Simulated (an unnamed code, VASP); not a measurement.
# Two plane-wave programs on SnO

POSCAR

```
SnO
1.0
    0.0000000000      2.5369732561      2.5369732561
    2.5369732561      0.0000000000      2.5369732561
    2.5369732561      2.5369732561      0.0000000000
Sn O
1 1
Direct
    0.0000000000      0.0000000000      0.0000000000
    0.5000000000      0.5000000000      0.5000000000
```

INCAR.step1

```
PREC = Accurate
ENCUT = 1000
EDIFF = 1E-5
ISMEAR = 0
SIGMA = 0.01
LREAL = F
LASPH = T
NELM = 120
ALGO = Normal
ISIF = 2
LWAVE = T
LCHARG = F
NBANDS = 17
GGA = PE
GGA_COMPAT = F
```

The input INCAR.step2:

```
PREC = Accurate
ENCUT = 1000
EDIFF = 1E-6
ISMEAR = 0
SIGMA = 0.01
LREAL = F
LASPH = T
NELM = 120
ALGO = Normal
ISIF = 2
LWAVE = F
LCHARG = F
GGA = PE
LHFCALC = T
HFSCREEN = 0.2079
PRECFOCK = Normal
NBANDS = 17
ISTART = 1
GGA_COMPAT = F
```

KPOINTS

```
Automatic mesh
0
Gamma
  4 4 4
```

Input for the unnamed code:

```yaml
crystal:
  lattice:
    - [0.0, 2.5369732561, 2.5369732561]
    - [2.5369732561, 0.0, 2.5369732561]
    - [2.5369732561, 2.5369732561, 0.0]
  atoms:
    - { symbol: Sn, position: [0.0, 0.0, 0.0] }
    - { symbol: O, position: [0.5, 0.5, 0.5] }
kpoints:
  mp_grid: { grid: [4, 4, 4] }
hamiltonian:
  xc: hse06
  pseudopotentials: { kind: nc }
scf:
  occupations: { method: fixed }
  n_extra_bands: 4
output:
  forces: true
  stress: true
  eigenvalues: true
```

Alike in both runs: task single point; functional HSE06; k mesh 4 × 4 × 4; no spin polarisation.

|  | VASP | unnamed code |
| --- | --- | --- |
| version | VASP 6.6.1 | unnamed code |
| potentials or method | VASP PAW PBE potentials, release 64 (Sn_d, O_h) | plane waves |
| plane-wave cutoff (eV) | 1000 | 1240 |
| occupations | gaussian, width 0.01 eV | fixed |
| valence electrons in the cell | 20 | 20 |

```csv
,VASP,unnamed code,unnamed code less VASP
gap on the k mesh at the Fermi level (eV),1.29,1.30,+0.010
```

The unnamed code's warnings: stress exchange threshold loose, stress scf threshold loose.

The k mesh is coarse, so the values compare programs but aren't converged.

Cost of the runs:

- unnamed code: 62 s of wall time on 4 threads (processor not recorded), started by `dft run input.yaml --threads 4 --pin off --max-ram 3686MiB --backend cpu --events-out ev --progress --plain --runs-dir out`.

Each time is that of a single run on a host shared with other jobs, which can slow it. A time includes anything else that the run computed. The unnamed code was a development build. These times show the scale of the cost.
